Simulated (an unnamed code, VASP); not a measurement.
**Sn2F in VASP and in the unnamed code**

Contents of INCAR:

```
PREC = Accurate ; ENCUT = 600
EDIFF = 1E-6 ; ISMEAR = 0
SIGMA = 0.1 ; LREAL = False
LASPH = True ; NELM = 80
ALGO = Normal ; ISIF = 3
LWAVE = False ; LCHARG = False
GGA = PE ; IBRION = 2
NSW = 90 ; EDIFFG = -0.04
```

Contents of KPOINTS:

```
regular mesh
0
Gamma
  6 6 6
```

File POSCAR:

```
Sn2F
1.0
    5.1128330138      0.0000000000      0.0000000000
   -2.5564165069      4.4278432753      0.0000000000
    0.0000000000      0.0000000000      2.9037148099
Sn F
2 1
Direct
    0.6666666667      0.3333333333      0.5000000000
    0.3333333333      0.6666666667      0.5000000000
    0.0000000000      0.0000000000      0.0000000000
```

Input for the unnamed code:

```yaml
crystal:
  lattice:
    - [5.1128335724, 0.0, 0.0]
    - [-2.5564167862, 4.4278437591, 0.0]
    - [0.0, 0.0, 2.9037151999]
  atoms:
    - { symbol: Sn, position: [0.6666666667, 0.3333333333, 0.5] }
    - { symbol: Sn, position: [0.3333333333, 0.6666666667, 0.5] }
    - { symbol: F, position: [0.0, 0.0, 0.0] }
basis:
  ecutwfc: 420
kpoints:
  mp_grid: { grid: [6, 6, 6] }
hamiltonian:
  xc: pbe
scf:
  occupations: { method: gaussian, width: 0.1 }
  lower_state_search: "off"
output:
  forces: true
  stress: true
  eigenvalues: true
relax:
  adjacent_minimum: "off"
  f_tol: 0.04
  max_steps: 70
  cell: { stress_tol: 0.4 }
```

Change from the starting cell: species swapped into the EuGa2 type (P6/mmm, No. 191).

Alike in both runs: task relaxation of cell and atoms; functional PBE; k mesh 6 × 6 × 6; occupations gaussian, width 0.1 eV; no spin polarisation.

```csv
,VASP,unnamed code
version,VASP 6.6.1,unnamed code
potentials or method,"VASP PAW PBE potentials, release 64 (Sn_d, F)","scalar-relativistic, plane waves, PAW"
plane-wave cutoff (eV),600,420
valence electrons in the cell,35,35
```

```tsv
	VASP	unnamed code	unnamed code less VASP
gap on the k mesh at the Fermi level, each at its own relaxed structure (eV)	none	none	-
relaxed volume (Å³/atom)	22.18	22.25	+0.070
relaxed length of the cell vector where the two differ most in proportion (Å)	4.910	4.921	+0.0111
```

A gap of «none» marks a metal or a gap that the smearing closes.

The k mesh is coarse, so the values compare programs but aren't converged.

Cost of the runs:

- unnamed code: 22 s of wall time on 1 thread of an Arm Neoverse V1, started by `dft run input.yaml --threads 1 --pin off --max-ram 2560MiB --backend cpu --events-out ev --progress --plain --runs-dir out`.

Each run was timed once on a host shared with other jobs, which can slow it. The unnamed code's time covers its whole relaxation, of 8 steps. The unnamed code was a development build. These times show the scale of the cost.
